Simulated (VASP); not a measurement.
# BaF2 (I4/mmm) in VASP: further runs

The runs below take BaF2 through single point, with PBE.

All numbers are computed with VASP 6.6.1; they aren't measurements. Logs are shortened: lines on timing, memory, paths and dates and some standing lists are left out, and cuts for length are marked.

**1. The cell of the first run**

It takes space group I4/mmm (No. 139, tetragonal). Conventional cell: a = 4.275 Å, b = 4.275 Å, c = 6.200 Å, α = 90.00°, β = 90.00°, γ = 90.00°. Within 3.5 Å of Ba (site symmetry 4/mmm) lie 8 F at 2.64 Å. F (site symmetry -4m2) has 4 Ba at 2.64 Å and 6 F at 3.02 to 3.10 Å within 3.5 Å.

**2. Single point, PBE (strain -0.025 along x and y, +0.000 along z)**

Input file INCAR:

```
PREC = Accurate
ENCUT = 600
EDIFF = 1E-6
ISMEAR = 0
SIGMA = 0.05
LREAL = F
LASPH = T
NELM = 120
ALGO = Normal
ISIF = 2
LWAVE = F
LCHARG = F
GGA = PE
NBANDS = 19
GGA_COMPAT = F
```

Input file KPOINTS:

```
Automatic mesh
0
Gamma
  6 6 6
```

Input file POSCAR:

```
BaF2
1.0
    0.0000000000      3.0225487500      3.1000500000
    3.0225487500      0.0000000000      3.1000500000
    3.0225487500      3.0225487500      0.0000000000
Ba F
1 2
Direct
    0.0000000000      0.0000000000      0.0000000000
    0.2500000000      0.2500000000      0.2500000000
    0.7500000000      0.7500000000      0.7500000000
```

Potentials or basis: VASP PAW PBE potentials, release 64 (Ba_sv, F).

Command:

```bash
$ cat potpaw_PBE.64/Ba_sv/POTCAR potpaw_PBE.64/F/POTCAR > POTCAR
$ mpirun -np 1 vasp_std > vasp.out
```

OUTCAR:

```text
PREC = Accurate
   ENCUT = 600
   EDIFF = 1E-6
   ISMEAR = 0
   LREAL = F
   LASPH = T
   NELM = 120
   ISIF = 2
   GGA = PE

 ion  position               nearest neighbor table
   1  0.000  0.000  0.000-   3 2.64   2 2.64   3 2.64   2 2.64   3 2.64   3 2.64   2 2.64   2 2.64

   2  0.250  0.250  0.250-   1 2.64   1 2.64   1 2.64   1 2.64
   3  0.750  0.750  0.750-   1 2.64   1 2.64   1 2.64   1 2.64

  LATTYP: Found a body centered tetragonal cell.
 ALAT       =     4.2745294352
 C/A-ratio  =     1.4504754486

  Lattice vectors:

 A1 = (  -3.0225487500,   0.0000000000,   3.1000500000)
 A2 = (   3.0225487500,   0.0000000000,   3.1000500000)
 A3 = (   0.0000000000,   3.0225487500,  -3.1000500000)

Analysis of symmetry for initial positions (statically):
=====================================================================
 Subroutine PRICEL returns:
 Original cell was already a primitive cell.

 Routine SETGRP: Setting up the symmetry group for a
 body centered tetragonal supercell.

 Subroutine GETGRP returns: Found 16 space group operations
 (whereof 16 operations were pure point group operations)
 out of a pool of 16 trial point group operations.

The static configuration has the point symmetry D_4h.

Analysis of symmetry for dynamics (positions and initial velocities):
=====================================================================
 Subroutine PRICEL returns:
 Original cell was already a primitive cell.

 Routine SETGRP: Setting up the symmetry group for a
 body centered tetragonal supercell.

 Subroutine GETGRP returns: Found 16 space group operations
 (whereof 16 operations were pure point group operations)
 out of a pool of 16 trial point group operations.

The dynamic configuration has the point symmetry D_4h.

 Subroutine INISYM returns: Found 16 space group operations
 (whereof 16 operations are pure point group operations),
 and found     1 'primitive' translations

----------------------------------------------------------------------------------------

                                     Primitive cell

  volume of cell :      56.6429

  direct lattice vectors                    reciprocal lattice vectors
     0.000000000  3.022548750  3.100050000    -0.165423304  0.165423304  0.161287721
     3.022548750  0.000000000  3.100050000     0.165423304 -0.165423304  0.161287721
     3.022548750  3.022548750  0.000000000     0.165423304  0.165423304 -0.161287721

  length of vectors
     4.329677927  4.329677927  4.274529435     0.284153951  0.284153951  0.284153951

  position of ions in fractional coordinates (direct lattice)
     0.000000000  0.000000000  0.000000000
     0.250000000  0.250000000  0.250000000
     0.750000000  0.750000000  0.750000000

  ion indices of the primitive-cell ions
   primitive index   ion index
                 1           1
                 2           2
                 3           3

----------------------------------------------------------------------------------------

 KPOINTS: Automatic mesh

Automatic generation of k-mesh.
 Grid dimensions read from file:
 generate k-points for:    6    6    6

 Generating k-lattice:

  Cartesian coordinates                     Fractional coordinates (reciprocal lattice)
    -0.027570551  0.027570551  0.026881287     0.166666667  0.000000000  0.000000000
     0.027570551 -0.027570551  0.026881287     0.000000000  0.166666667  0.000000000
     0.027570551  0.027570551 -0.026881287    -0.000000000 -0.000000000  0.166666667

  Length of vectors
     0.047358992  0.047358992  0.047358992

  Shift w.r.t. Gamma in fractional coordinates (k-lattice)
     0.000000000  0.000000000  0.000000000

 Subroutine IBZKPT returns following result:
 ===========================================

 Found     30 irreducible k-points:

 Following reciprocal coordinates:
            Coordinates               Weight
  0.000000  0.000000  0.000000      1.000000
  0.166667  0.000000  0.000000      8.000000
  0.333333  0.000000  0.000000      8.000000
  0.500000  0.000000  0.000000      4.000000
  0.166667  0.166667  0.000000      2.000000
  0.333333  0.166667  0.000000      8.000000
[... 16 lines left out ...]
  0.333333  0.000000  0.333333      4.000000
  0.500000  0.000000  0.333333     16.000000
 [... further k-points ...]
   k-points           NKPTS =     30   k-points in BZ     NKDIM =     30   number of bands    NBANDS=     19
   number of dos      NEDOS =    301   number of ions     NIONS =      3
   total plane-waves  NPLWV =  46656
   dimension x,y,z NGX =    36 NGY =   36 NGZ =   36
   dimension x,y,z NGXF=    72 NGYF=   72 NGZF=   72
   ions per type =               1   2
   NGX,Y,Z   is equivalent  to a cutoff of  13.82, 13.82, 14.00 a.u.
   NGXF,Y,Z  is equivalent  to a cutoff of  27.65, 27.65, 28.00 a.u.
 SYSTEM =  unknown system
   PREC   = accura    normal or accurate (medium, high low for compatibility)
   ISTART =      0    job   : 0-new  1-cont  2-samecut
   ICHARG =      2    charge: 1-file 2-atom 10-const
   ISPIN  =      1    spin polarized calculation?
   LNONCOLLINEAR =      F non collinear calculations
   LSORBIT =      F    spin-orbit coupling
   LASPH  =      T    aspherical Exc in radial PAW
   ENCUT  =  600.0 eV  44.10 Ry    6.64 a.u.   8.65  8.65  8.54*2*pi/ulx,y,z
   NELM   =    120;   NELMIN=  2; NELMDL= -5     # of ELM steps
   EDIFF  = 0.1E-05   stopping-criterion for ELM
   LREAL  =      F    real-space projection
   EDIFFG = 0.1E-04   stopping-criterion for IOM
   NSW    =      0    number of steps for IOM
   IBRION =     -1    ionic relax: 0-MD 1-quasi-New 2-CG
   NFREE  =      0    steps in history (QN), initial steepest desc. (CG)
   ISIF   =      2    stress and relaxation
   ISYM   =      2    0-nonsym 1-usesym 2-fastsym
   POTIM  = 0.5000    time-step for ionic-motion
   TEBEG  =    0.0;   TEEND  =   0.0 temperature during run
   PSTRESS=    0.0 pullay stress
   NELECT =      24.0000    total number of electrons
   NUPDOWN=      -1.0000    fix difference up-down
   EMIN   =  10.00;   EMAX   =-10.00  energy-range for DOS
   EFERMI =   0.00;   METHOD = LEGACY
   ISMEAR =     0;   SIGMA  =   0.05  broadening in eV -4-tet -1-fermi 0-gaus
   EFERMI_NEDOS =   21; number of points for ismear=-14 and -15
   IALGO  =     38    algorithm
   IMIX   =      4    mixing-type and parameters
     AMIX     =   0.40;   BMIX     =  1.00
     AMIX_MAG =   1.60;   BMIX_MAG =  1.00
  volume/ion in A,a.u.               =      18.88       127.42
  Fermi-wavevector in a.u.,A,eV,Ry     =   1.229599  2.323605 20.570832  1.511913
  Thomas-Fermi vector in A             =   2.364480
   LORBIT       =      0    0 simple, 1 ext, 2 COOP (PROOUT), +10 PAW based schemes
   GGA     = PE    functional components
   LHFCALC =     F    Hartree Fock is set to
   AEXX    =    0.0000 exact exchange contribution
   IVDW    =     0    specifies the selected vdW correction
   LEPSILON=     F    determine dielectric tensor
   LRPA    =     F    only Hartree local field effects (RPA)
 non-spin polarized calculation
 Gauss-broadening in eV      SIGMA  =   0.05
  energy-cutoff  :      600.00
  volume of cell :       56.64
 maximum number of plane-waves:      1915
 NGX is ok and might be reduce to    36
   NGX = 17   NGY = 17   NGZ = 17

 number of electron      23.9999990 magnetization

 Free energy of the ion-electron system (eV)
  ---------------------------------------------------
  ext. energy  EPLUGINS =         0.00000000
  ---------------------------------------------------
  free energy    TOTEN  =       -17.02956252 eV

  energy without entropy =      -17.02956252  energy(sigma->0) =      -17.02956252

 E-fermi :  -1.5852     XC(G=0):  -8.9358

 val. band max:       -1.8556192193   @ k =  -0.1667   0.0000   0.1667
 cond. band min:       5.1234446837   @ k =   0.0000   0.0000   0.0000
 fundamental gap:      6.9790639031
 Fermi energy:        -1.5851754329

 k-point     1 :       0.0000    0.0000    0.0000
  band No.  band energies     occupation
      1     -24.8480      2.00000
      2     -20.8702      2.00000
      3     -20.7419      2.00000
      4      -9.6046      2.00000
      5      -9.5960      2.00000
      6      -9.5960      2.00000
[... 11 lines left out ...]
     18      10.0177      0.00000
     19      13.7489      0.00000

 k-point     2 :       0.1667    0.0000    0.0000
  band No.  band energies     occupation
      1     -24.7814      2.00000
      2     -20.9029      2.00000
      3     -20.8236      2.00000
      4      -9.6609      2.00000
      5      -9.6518      2.00000
      6      -9.6436      2.00000
[... 11 lines left out ...]
     18      10.0264      0.00000
     19      12.8855      0.00000

 k-point     3 :       0.3333    0.0000    0.0000
  band No.  band energies     occupation
      1     -24.6378      2.00000
      2     -21.0521      2.00000
      3     -20.9143      2.00000
      4      -9.7768      2.00000
      5      -9.7341      2.00000
      6      -9.7340      2.00000
[... 11 lines left out ...]
     18      10.0668      0.00000
     19      12.0540      0.00000

 k-point     4 :       0.5000    0.0000    0.0000
  band No.  band energies     occupation
      1     -24.5598      2.00000
      2     -21.1540      2.00000
      3     -20.9389      2.00000
      4      -9.8299      2.00000
      5      -9.7772      2.00000
      6      -9.7692      2.00000
[... 11 lines left out ...]
     18      10.1177      0.00000
     19      12.6115      0.00000

 k-point     5 :       0.1667    0.1667    0.0000
  band No.  band energies     occupation
      1     -24.7603      2.00000
      2     -20.9024      2.00000
      3     -20.8629      2.00000
      4      -9.7195      2.00000
      5      -9.7195      2.00000
      6      -9.5464      2.00000
[... 11 lines left out ...]
     18      10.0928      0.00000
     19      13.9584      0.00000

 k-point     6 :       0.3333    0.1667    0.0000
  band No.  band energies     occupation
      1     -24.6413      2.00000
      2     -21.0175      2.00000
      3     -20.9475      2.00000
      4      -9.8337      2.00000
      5      -9.8217      2.00000
      6      -9.5613      2.00000
[... 11 lines left out ...]
     18      10.2340      0.00000
     19      12.6661      0.00000

 k-point     7 :       0.5000    0.1667    0.0000
  band No.  band energies     occupation
      1     -24.5363      2.00000
      2     -21.1417      2.00000
      3     -20.9922      2.00000
      4      -9.8876      2.00000
      5      -9.8499      2.00000
      6      -9.6702      2.00000
[... 11 lines left out ...]
     18      10.5711      0.00000
     19      12.4868      0.00000

 k-point     8 :      -0.3333    0.1667    0.0000
  band No.  band energies     occupation
      1     -24.5614      2.00000
      2     -21.0994      2.00000
      3     -20.9918      2.00000
      4      -9.8399      2.00000
      5      -9.7795      2.00000
      6      -9.7666      2.00000
[... 256 lines left out ...]
 k-point    20 :      -0.3333    0.3333    0.1667
  band No.  band energies     occupation
      1     -24.4830      2.00000
      2     -21.1389      2.00000
      3     -21.0791      2.00000
      4     -10.0339      2.00000
      5      -9.7465      2.00000
      6      -9.7260      2.00000
[... 11 lines left out ...]
     18      11.9261      0.00000
     19      12.7165      0.00000

 k-point    21 :      -0.1667    0.3333    0.1667
  band No.  band energies     occupation
      1     -24.5355      2.00000
      2     -21.0889      2.00000
      3     -21.0415      2.00000
      4      -9.9824      2.00000
      5      -9.8438      2.00000
      6      -9.6160      2.00000
[... 11 lines left out ...]
     18      11.0116      0.00000
     19      12.9648      0.00000

 k-point    22 :      -0.3333    0.5000    0.1667
  band No.  band energies     occupation
      1     -24.4582      2.00000
      2     -21.2035      2.00000
      3     -21.0572      2.00000
      4     -10.0858      2.00000
      5      -9.8902      2.00000
      6      -9.5318      2.00000
[... 11 lines left out ...]
     18      13.0432      0.00000
     19      13.3628      0.00000

 k-point    23 :       0.3333    0.0000    0.3333
  band No.  band energies     occupation
      1     -24.5614      2.00000
      2     -21.0982      2.00000
      3     -20.9854      2.00000
      4      -9.9927      2.00000
      5      -9.9580      2.00000
      6      -9.4610      2.00000
[... 11 lines left out ...]
     18      10.3647      0.00000
     19      13.7215      0.00000

 k-point    24 :       0.5000    0.0000    0.3333
  band No.  band energies     occupation
      1     -24.4806      2.00000
      2     -21.1741      2.00000
      3     -21.0384      2.00000
      4     -10.0398      2.00000
      5      -9.9979      2.00000
      6      -9.5063      2.00000
[... 11 lines left out ...]
     18      11.5617      0.00000
     19      12.9068      0.00000

 [... further k-points ...]

------------------------ aborting loop because EDIFF is reached ----------------------------------------

  FORCE on cell =-STRESS in cart. coord.  units (eV):
  Direction    XX          YY          ZZ          XY          YZ          ZX
  --------------------------------------------------------------------------------------
  -------------------------------------------------------------------------------------
  Total        2.2442278      2.2442278      1.8249652      0.0000000      0.0000000      0.0000000
  in kB       63.4793090     63.4793090     51.6202208      0.0000000      0.0000000      0.0000000
  external PRESSURE =      59.5262796 kB  Pullay stress =       0.0000000 kB

 VOLUME and BASIS-vectors are now :
 -----------------------------------------------------------------------------
  energy-cutoff  :      600.00
  volume of cell :       56.64
      direct lattice vectors                 reciprocal lattice vectors
     0.000000000  3.022548750  3.100050000    -0.165423304  0.165423304  0.161287721
     3.022548750  0.000000000  3.100050000     0.165423304 -0.165423304  0.161287721
     3.022548750  3.022548750  0.000000000     0.165423304  0.165423304 -0.161287721

 POSITION                                       TOTAL-FORCE (eV/Angst)
 -----------------------------------------------------------------------------------
      0.00000      0.00000      0.00000        -0.000000      0.000000      0.000000
      1.51127      1.51127      1.55002         0.000000      0.000000      0.000000
      4.53382      4.53382      4.65008        -0.000000     -0.000000      0.000000
 -----------------------------------------------------------------------------------
    total drift:                                0.000000      0.000000      0.000000

  FREE ENERGIE OF THE ION-ELECTRON SYSTEM (eV)
  ---------------------------------------------------
  free  energy   TOTEN  =       -17.0295625193 eV

  energy  without entropy=      -17.0295625193  energy(sigma->0) =      -17.02956252
```

It took 71 s on 1 thread of Intel Xeon 8259CL, shared host; peak memory 0.22 GiB.

Results:

```yaml
Free_energy: -17.0296 eV
Pressure: 6.0 GPa
Band_gap_on_the_k_mesh: 6.98 eV, indirect (least direct gap 7.06 eV)
```

Caveat: the cell differs from its parent crystal (strain -0.025 along x and y, +0.000 along z); spin-orbit coupling is left out, which moves the levels of the heavy elements. A k mesh can miss the band edges.

**3. Single point, PBE (strain +0.000 along x and y, -0.025 along z)**

Input file INCAR:

```
SYSTEM = BaF2
  ALGO = Normal
  EDIFF = 1E-6
  ENCUT = 600
  GGA = PE
  GGA_COMPAT = .FALSE.
  ISIF = 2
  ISMEAR = 0
  LASPH = .TRUE.
  LCHARG = .FALSE.
  LREAL = .FALSE.
  LWAVE = .FALSE.
  NBANDS = 19
  NELM = 120
  PREC = Accurate
  SIGMA = 0.05
```

Input file KPOINTS:

```
k-points
0
G
  6 6 6
  0 0 0
```

Input file POSCAR:

```
BaF2
1.0
    0.0000000000      3.1000500000      3.0225487500
    3.1000500000      0.0000000000      3.0225487500
    3.1000500000      3.1000500000      0.0000000000
Ba F
1 2
Direct
    0.0000000000      0.0000000000      0.0000000000
    0.2500000000      0.2500000000      0.2500000000
    0.7500000000      0.7500000000      0.7500000000
```

Potentials or basis: VASP PAW PBE potentials, release 64 (Ba_sv, F).

Command:

```bash
$ cat potpaw_PBE.64/Ba_sv/POTCAR potpaw_PBE.64/F/POTCAR > POTCAR
$ mpirun -np 1 vasp_std > vasp.out
```

It took 67 s on 1 thread of Intel Xeon 8259CL, shared host; peak memory 0.22 GiB.

The run converged. Its results:

```
Free energy            : -17.0773 eV
Pressure               : 4.0 GPa
Band gap on the k mesh : 6.84 eV, indirect (least direct gap 6.90 eV)
```

Stress tensor (GPa, compression positive):
```
3.61 0.00 0.00
0.00 3.61 0.00
0.00 0.00 4.79
```

Levels at points of the mesh, in eV from the valence-band top:
```csv
k point,band 8,band 9,band 10,band 11,band 12,band 13,band 14,band 15,band 16,band 17
"(0.00, 0.00, 0.00)",-1.59,-1.59,-0.14,-0.14,-0.06,6.84,9.13,9.38,11.48,11.48
"(0.50, 0.00, 0.00)",-1.16,-0.72,-0.38,-0.20,-0.17,9.19,9.24,9.29,9.86,11.74
"(0.50, 0.50, 0.00)",-0.44,-0.44,-0.31,-0.31,-0.10,7.28,9.24,10.79,12.18,12.18
"(0.50, 0.00, 0.50)",-0.47,-0.38,-0.32,-0.32,-0.21,7.25,9.03,10.79,12.08,12.10
```

Caveat: the cell differs from its parent crystal (strain +0.000 along x and y, -0.025 along z); spin-orbit coupling is left out, which moves the levels of the heavy elements.
